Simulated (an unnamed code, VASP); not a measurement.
## Mg: VASP beside the unnamed code

The input INCAR:

```
ALGO = Normal ; EDIFF = 1E-7
EDIFFG = -0.05 ; ENCUT = 600
GGA = PE ; GGA_COMPAT = F
IBRION = 2 ; ISIF = 3
ISMEAR = 0 ; LASPH = T
LCHARG = F ; LREAL = F
LWAVE = F ; NELM = 120
NELMIN = 4 ; NSW = 80
PREC = Accurate ; SIGMA = 0.1
```

Contents of KPOINTS:

```
k-points
0
Gamma
  8 8 8
```

POSCAR

```
Mg
1.0
    0.0000000000      1.9180841004      1.9180841004
    1.9180841004      0.0000000000      1.9180841004
    1.9180841004      1.9180841004      0.0000000000
Mg
1
Direct
    0.0000000000      0.0000000000      0.0000000000
```

Input for the unnamed code:

```yaml
crystal:
  lattice:
    - [0.0, 1.9180841004, 1.9180841004]
    - [1.9180841004, 0.0, 1.9180841004]
    - [1.9180841004, 1.9180841004, 0.0]
  atoms:
    - { symbol: Mg, position: [0.0, 0.0, 0.0] }
basis:
  ecutwfc: 420
kpoints:
  mp_grid: { grid: [8, 8, 8] }
hamiltonian:
  xc: pbe
scf:
  occupations: { method: gaussian, width: 0.1 }
output:
  forces: true
  stress: true
  eigenvalues: true
relax:
  adjacent_minimum: "off"
  f_tol: 0.05
  max_steps: 60
  cell: { stress_tol: 0.5 }
```

Alike in both runs: task relaxation of cell and atoms; functional PBE; k mesh 8 × 8 × 8; occupations gaussian, width 0.1 eV; no spin polarisation.

|  | VASP | unnamed code |
| --- | --- | --- |
| version | VASP 6.6.1 | unnamed code |
| potentials or method | VASP PAW PBE potentials, release 64 (Mg), cutoff 600 eV | scalar-relativistic, plane waves, PAW |
| valence electrons in the cell | 2 | 10 |

VASP gave:

```
gap on the k mesh at the Fermi level, each at its own relaxed structure (eV) : none
relaxed volume (Å³/atom)                                                     : 23.13
relaxed cell length with the largest relative difference (Å)                 : 3.198
```

Question: Estimate the unnamed code's values.

Answer: gap on the k mesh at the Fermi level, each at its own relaxed structure (eV): none; relaxed volume (Å³/atom): 23.09; relaxed cell length with the largest relative difference (Å): 3.196.

A gap of «none» marks a metal or a gap that the smearing closes. VASP's potentials hold 2 valence electrons a cell and the unnamed code's 10, so a difference there can come from the potentials and not from the codes.

Noted on VASP's run: the volume moved by over 15 %.

Cost of the runs:

|  | VASP | unnamed code |
| --- | --- | --- |
| wall time | not given | 9.4 s |
| run on | 1 core | 1 thread |
| processor | AMD EPYC 9R45 (Zen 5) | AMD EPYC (Zen 3) |
| launch command | `mpirun -np 1 vasp_std > vasp.out` | `dft run input.yaml --threads 1 --pin off --max-ram 2560MiB --backend cpu --events-out ev --progress --plain --runs-dir out` |

Each run was timed once on a shared host, so it is rough. The unnamed code's time covers its whole relaxation, of 8 steps. The unnamed code was a development build.
